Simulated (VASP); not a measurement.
# Co (P6_3/mmc) in VASP: notebook

Runs on Co. Level: LDA. Tasks: electric field gradients, single point.

Everything below comes from runs of VASP 6.6.1. Logs are shortened: lines on timing, memory, paths and dates and some standing lists are left out, and cuts for length are marked.

**1. The cell of the first run**

The structure is hexagonal, space group P6_3/mmc (No. 194). The conventional cell has a = 2.513 Å, b = 2.513 Å, c = 4.087 Å, α = 90.00°, β = 90.00°, γ = 120.00°. Co (site symmetry -6m2) has 12 Co at 2.51 Å within 3.3 Å.

**2. Electric field gradients, LDA, collinear spin, ferromagnetic start**

Input file INCAR:

```
PREC = Accurate ; ENCUT = 520
EDIFF = 1E-8 ; ISMEAR = -1
SIGMA = 0.03 ; LREAL = F
LASPH = T ; NELM = 150
ALGO = Normal ; ISIF = 2
LWAVE = F ; LCHARG = F
ISPIN = 2 ; MAGMOM = 2 2
LORBIT = 11 ; LMAXMIX = 4
LEFG = T ; NBANDS = 20
```

Input file KPOINTS:

```
regular mesh
0
Gamma
  17 17 9
```

Input file POSCAR:

```
Co
1.0
    2.5125316956      0.0000000000      0.0000000000
   -1.2562658478      2.1759162762      0.0000000000
    0.0000000000      0.0000000000      4.0870761931
Co
2
Direct
    0.3333333333      0.6666666667      0.2500000000
    0.6666666667      0.3333333333      0.7500000000
```

Potentials or basis: VASP PAW LDA potentials, release 64 (Co).

Command:

```sh
cat potpaw_LDA.64/Co/POTCAR > POTCAR
mpirun -np 1 vasp_std > vasp.out
```

OUTCAR:

```text
PREC = Accurate
   ENCUT = 520
   EDIFF = 1E-8
   ISMEAR = -1
   LREAL = F
   LASPH = T
   NELM = 150
   ISIF = 2
   ISPIN = 2
   LORBIT = 11

 ion  position               nearest neighbor table
   1  0.333  0.667  0.250-   2 2.51   2 2.51   2 2.51   2 2.51   2 2.51   2 2.51
   2  0.667  0.333  0.750-   1 2.51   1 2.51   1 2.51   1 2.51   1 2.51   1 2.51

  LATTYP: Found a hexagonal cell.
 ALAT       =     2.5125316956
 C/A-ratio  =     1.6266764715

  Lattice vectors:

 A1 = (   2.5125316956,   0.0000000000,   0.0000000000)
 A2 = (  -1.2562658478,   2.1759162762,   0.0000000000)
 A3 = (   0.0000000000,   0.0000000000,   4.0870761931)

Analysis of symmetry for initial positions (statically):
=====================================================================
 Subroutine PRICEL returns:
 Original cell was already a primitive cell.

 Routine SETGRP: Setting up the symmetry group for a
 hexagonal supercell.

 Subroutine GETGRP returns: Found 24 space group operations
 (whereof 12 operations were pure point group operations)
 out of a pool of 24 trial point group operations.

The static configuration has the point symmetry D_3d.
 The point group associated with its full space group is D_6h.

Analysis of symmetry for dynamics (positions and initial velocities):
=====================================================================
 Subroutine PRICEL returns:
 Original cell was already a primitive cell.

 Routine SETGRP: Setting up the symmetry group for a
 hexagonal supercell.

 Subroutine GETGRP returns: Found 24 space group operations
 (whereof 12 operations were pure point group operations)
 out of a pool of 24 trial point group operations.

The dynamic configuration has the point symmetry D_3d.
 The point group associated with its full space group is D_6h.

Analysis of structural, dynamic, and magnetic symmetry:
=====================================================================
 Subroutine PRICEL returns:
 Original cell was already a primitive cell.

 Routine SETGRP: Setting up the symmetry group for a
 hexagonal supercell.

 Subroutine GETGRP returns: Found 24 space group operations
 (whereof 12 operations were pure point group operations)
 out of a pool of 24 trial point group operations.

The overall configuration has the point symmetry D_3d.
 The point group associated with its full space group is D_6h.

 Subroutine INISYM returns: Found 24 space group operations
 (whereof 12 operations are pure point group operations),
 and found     1 'primitive' translations

----------------------------------------------------------------------------------------

                                     Primitive cell

  volume of cell :      22.3443

  direct lattice vectors                    reciprocal lattice vectors
     2.512531696  0.000000000  0.000000000     0.398004929  0.229788253  0.000000000
    -1.256265848  2.175916276  0.000000000     0.000000000  0.459576506  0.000000000
     0.000000000  0.000000000  4.087076193     0.000000000  0.000000000  0.244673687

  length of vectors
     2.512531696  2.512531696  4.087076193     0.459576506  0.459576506  0.244673687

  position of ions in fractional coordinates (direct lattice)
     0.333333333  0.666666667  0.250000000
     0.666666667  0.333333333  0.750000000

  ion indices of the primitive-cell ions
   primitive index   ion index
                 1           1
                 2           2

----------------------------------------------------------------------------------------

 KPOINTS: regular mesh

Automatic generation of k-mesh.
 Grid dimensions read from file:
 generate k-points for:   17   17    9

 Generating k-lattice:

  Cartesian coordinates                     Fractional coordinates (reciprocal lattice)
[... 60 lines left out ...]
   EDIFF  = 0.1E-07   stopping-criterion for ELM
   LREAL  =      F    real-space projection
   EDIFFG = 0.1E-06   stopping-criterion for IOM
   NSW    =      0    number of steps for IOM
   IBRION =     -1    ionic relax: 0-MD 1-quasi-New 2-CG
   NFREE  =      0    steps in history (QN), initial steepest desc. (CG)
   ISIF   =      2    stress and relaxation
   ISYM   =      2    0-nonsym 1-usesym 2-fastsym
   POTIM  = 0.5000    time-step for ionic-motion
   TEBEG  =    0.0;   TEEND  =   0.0 temperature during run
   PSTRESS=    0.0 pullay stress
   NELECT =      18.0000    total number of electrons
   NUPDOWN=      -1.0000    fix difference up-down
   EMIN   =  10.00;   EMAX   =-10.00  energy-range for DOS
   EFERMI =   0.00;   METHOD = LEGACY
   ISMEAR =    -1;   SIGMA  =   0.03  broadening in eV -4-tet -1-fermi 0-gaus
   EFERMI_NEDOS =   21; number of points for ismear=-14 and -15
   IALGO  =     38    algorithm
   IMIX   =      4    mixing-type and parameters
     AMIX     =   0.40;   BMIX     =  1.00
     AMIX_MAG =   1.60;   BMIX_MAG =  1.00
  volume/ion in A,a.u.               =      11.17        75.39
  Fermi-wavevector in a.u.,A,eV,Ry     =   1.523270  2.878563 31.570292  2.320351
  Thomas-Fermi vector in A             =   2.631736
   LORBIT       =     11    0 simple, 1 ext, 2 COOP (PROOUT), +10 PAW based schemes
   GGA     = CA    functional components
   LHFCALC =     F    Hartree Fock is set to
   AEXX    =    0.0000 exact exchange contribution
   IVDW    =     0    specifies the selected vdW correction
   LEPSILON=     F    determine dielectric tensor
   LRPA    =     F    only Hartree local field effects (RPA)
 spin polarized calculation
  energy-cutoff  :      520.00
  volume of cell :       22.34
 maximum number of plane-waves:       616
 NGX is ok and might be reduce to    20

 number of electron      18.0000005 magnetization       3.1696993

 Free energy of the ion-electron system (eV)
  ---------------------------------------------------
  ext. energy  EPLUGINS =         0.00000000
  ---------------------------------------------------
  free energy    TOTEN  =       -16.05433743 eV

  energy without entropy =      -16.04885139  energy(sigma->0) =      -16.05159441

 E-fermi :   9.4755     XC(G=0): -13.5669

 val. band max:        9.4641136953   @ k =   0.2941   0.0588   0.4444
 cond. band min:       9.4761493565   @ k =   0.2353   0.0588   0.3333
 fundamental gap:      0.0120356612
 Fermi energy:         9.4755120112

 spin component 1

 k-point     1 :       0.0000    0.0000    0.0000
  band No.  band energies     occupation
      1       0.7569      1.00000
      2       4.5635      1.00000
      3       7.0310      1.00000
      4       7.0924      1.00000
      5       7.0924      1.00000
      6       7.3878      1.00000
[... 541 lines left out ...]
     19      31.2485      0.00000
     20      36.7994      0.00000

 [... further k-points ...]

 spin component 2

 k-point     1 :       0.0000    0.0000    0.0000
  band No.  band energies     occupation
      1       0.9309      1.00000
      2       5.4731      1.00000
      3       8.4829      1.00000
      4       8.5448      1.00000
      5       8.5448      1.00000
      6       8.8832      1.00000
[... 541 lines left out ...]
     19      31.6512      0.00000
     20      37.1521      0.00000

 [... further k-points ...]

------------------------ aborting loop because EDIFF is reached ----------------------------------------

  FORCE on cell =-STRESS in cart. coord.  units (eV):
  Direction    XX          YY          ZZ          XY          YZ          ZX
  --------------------------------------------------------------------------------------
  -------------------------------------------------------------------------------------
  Total       -3.1572675     -3.1572675     -3.5059134      0.0000000      0.0000000      0.0000000
  in kB     -226.3890887   -226.3890887   -251.3884427      0.0000000      0.0000000      0.0000000
  external PRESSURE =    -234.7222067 kB  Pullay stress =       0.0000000 kB

 VOLUME and BASIS-vectors are now :
 -----------------------------------------------------------------------------
  energy-cutoff  :      520.00
  volume of cell :       22.34
      direct lattice vectors                 reciprocal lattice vectors
     2.512531696  0.000000000  0.000000000     0.398004929  0.229788253  0.000000000
    -1.256265848  2.175916276  0.000000000     0.000000000  0.459576506  0.000000000
     0.000000000  0.000000000  4.087076193     0.000000000  0.000000000  0.244673687

 POSITION                                       TOTAL-FORCE (eV/Angst)
 -----------------------------------------------------------------------------------
     -0.00000      1.45061      1.02177        -0.000000      0.000000      0.000000
      1.25627      0.72531      3.06531         0.000000     -0.000000      0.000000
 -----------------------------------------------------------------------------------
    total drift:                               -0.000000      0.000000     -0.000000

  FREE ENERGIE OF THE ION-ELECTRON SYSTEM (eV)
  ---------------------------------------------------
  free  energy   TOTEN  =       -16.0543374291 eV

  energy  without entropy=      -16.0488513895  energy(sigma->0) =      -16.05159441

 Electric field gradients (V/A^2)
---------------------------------------------------------------------
 ion       V_xx      V_yy      V_zz      V_xy      V_xz      V_yz
---------------------------------------------------------------------
   1       0.561     0.560    -1.122    -0.001     0.000    -0.000
   2       0.561     0.560    -1.122    -0.001    -0.000     0.000
---------------------------------------------------------------------

 Electric field gradients after diagonalization (V/A^2)
 (convention: |V_zz| > |V_xx| > |V_yy|)
----------------------------------------------------------------------
 ion       V_xx      V_yy      V_zz     asymmetry (V_yy - V_xx)/ V_zz
----------------------------------------------------------------------
   1       0.562     0.560    -1.122       0.001
   2       0.562     0.560    -1.122       0.001
----------------------------------------------------------------------

           NMR quadrupolar parameters

 Cq : quadrupolar parameter    Cq=e*Q*V_zz/h
 eta: asymmetry parameters     (V_yy - V_xx)/ V_zz
 Q  : nuclear electric quadrupole moment in mb (millibarn)
----------------------------------------------------------------------
 ion       Cq(MHz)       eta       Q (mb)
----------------------------------------------------------------------
   1      -0.003       0.001       1.000
   2      -0.003       0.001       1.000
----------------------------------------------------------------------

 total charge

# of ion       s       p       d       tot
------------------------------------------
    1        0.477   0.491   7.260   8.227
    2        0.477   0.491   7.260   8.227
--------------------------------------------------
tot          0.953   0.982  14.520  16.455

 magnetization (x)

# of ion       s       p       d       tot
------------------------------------------
    1       -0.012  -0.038   1.643   1.593
    2       -0.012  -0.038   1.643   1.593
--------------------------------------------------
tot         -0.025  -0.076   3.286   3.185
```

Run time: 3.8 min. Hardware: 1 thread of Intel Xeon 8259CL, shared host; peak memory 0.21 GiB.

Results:

```
Free energy                                           : -16.0543 eV
Pressure                                              : -23.5 GPa
Net moment                                            : 3.17 μB per cell
Site moments                                          : Co +1.59 μB
Largest electric field gradient by atom               : Co -1.1 V/Å²
Valence electrons inside the program's atomic spheres : Co 8.23
```

Electric field gradients, principal values (V/Å²):
```tsv
atom	least	middle	greatest (by size)
1 Co	0.560	0.562	-1.122
2 Co	0.560	0.562	-1.122
```

Caveat: the cell stands under tension; without QUAD_EFG the Cq values of the log hold for a quadrupole moment of 1 mb, not for the nuclei.

[end of part 1 of 2]
